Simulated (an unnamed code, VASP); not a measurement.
**Tl: VASP beside the unnamed code**

The input INCAR:

```
SYSTEM = Tl
ALGO = Fast
EDIFF = 1E-7
ENCUT = 520
GGA = PS
ISIF = 2
ISMEAR = 0
LASPH = .True.
LCHARG = .False.
LREAL = .False.
LWAVE = .False.
NBANDS = 12
NELM = 60
PREC = Accurate
SIGMA = 0.15
```

The input KPOINTS:

```
k-points
0
Gamma
  18 18 18
  0 0 0
```

Contents of POSCAR:

```
Tl
1.0
   -1.8827700000      1.8827700000      1.9701150000
    1.8827700000     -1.8827700000      1.9701150000
    1.8827700000      1.8827700000     -1.9701150000
Tl
1
Direct
    0.0000000000      0.0000000000      0.0000000000
```

Input for the unnamed code:

```yaml
crystal:
  lattice:
    - [-1.88277, 1.88277, 1.970115]
    - [1.88277, -1.88277, 1.970115]
    - [1.88277, 1.88277, -1.970115]
  atoms:
    - { symbol: Tl, position: [0.0, 0.0, 0.0] }
basis:
  ecutwfc: 420
kpoints:
  mp_grid: { grid: [18, 18, 18] }
hamiltonian:
  xc: pbesol
scf:
  occupations: { method: gaussian, width: 0.15 }
output:
  forces: true
  stress: true
  eigenvalues: true
```

Change from the starting cell: strain -0.030 along x and y, +0.015 along z, atoms carried along.

Alike in both runs: task single point; functional PBEsol; k mesh 18 × 18 × 18; occupations gaussian, width 0.15 eV; no spin polarisation.

```csv
,VASP,unnamed code
version,VASP 6.6.1,unnamed code
potentials or method,"VASP PAW PBE potentials, release 64 (Tl_d)","scalar-relativistic, plane waves, PAW"
plane-wave cutoff (eV),520,420
valence electrons in the cell,13,13
```

|  | VASP | unnamed code | unnamed code less VASP |
| --- | --- | --- | --- |
| gap on the k mesh at the Fermi level (eV) | none | none | - |
| pressure (GPa) | 0.8 | 0.9 | +0.05 |
| traceless stress, the component that is largest in VASP (GPa) | -0.41 | -0.41 | -0.001 |

VASP's potentials were made for PBE, not for PBEsol. A gap of «none» marks a metal or a gap that the smearing closes. With one functional, cell and mesh, what is left measures potentials, basis and numerics.

Spin-orbit coupling is off throughout.

Cost of the runs:

|  | VASP | unnamed code |
| --- | --- | --- |
| wall time | not given | 7.7 s |
| run on | 1 core | 1 thread |
| processor | Intel Xeon 6975P-C (Granite Rapids) | Arm Neoverse V1 |
| launch command | `mpirun -np 1 vasp_std > vasp.out` | `dft run input.yaml --threads 1 --pin off --max-ram 2560MiB --backend cpu --events-out ev --progress --plain --runs-dir out` |

Each run was timed once on a host shared with other jobs, which can slow it. A run may also have computed things that aren't shown. The unnamed code was a development build.
